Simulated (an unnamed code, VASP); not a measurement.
**One calculation of SiBiS, two programs**

```
Si Bi S
1.0
     3.26369    0.00000    0.00000
     0.00000    3.26369    0.00000
     0.00000    0.00000    7.10841
Si Bi S
1 1 1
Direct
  0.00000 0.00000 0.92925
  0.00000 0.00000 0.54478
  0.50000 0.50000 0.02597
```

Change from the starting cell: the structure that the rattled cell fell into.

Alike in both runs: task relaxation of cell and atoms; functional PBE; k mesh 14 × 14 × 8; occupations gaussian, width 0.1 eV; no spin polarisation.

```csv
,VASP,unnamed code
version,VASP 6.6.1,unnamed code
potentials or method,"VASP PAW PBE potentials, release 64 (Si, Bi_d, S)","scalar-relativistic, plane waves, PAW"
plane-wave cutoff (eV),600,420
valence electrons in the cell,25,25
```

|  | VASP | unnamed code | unnamed code less VASP |
| --- | --- | --- | --- |
| gap on the k mesh at the Fermi level, each at its own relaxed structure (eV) | none | none | - |
| relaxed volume (Å³/atom) | 25.19 | 25.21 | +0.023 |
| relaxed length of the cell vector where the two differ most in proportion (Å) | 3.259 | 3.261 | +0.0016 |

A gap of «none» marks a metal or a gap that the smearing closes.

Neither program's run includes spin-orbit coupling.

Cost of the runs:

- unnamed code: 123 s of wall time on 1 thread of an Arm Neoverse V1, started by `dft run input.yaml --threads 1 --pin off --max-ram 2560MiB --backend cpu --events-out ev --progress --plain --runs-dir out`.

Each time is that of a single run on a shared host, so it is rough. The unnamed code's time covers its whole relaxation, of 5 steps. The unnamed code was a development build.
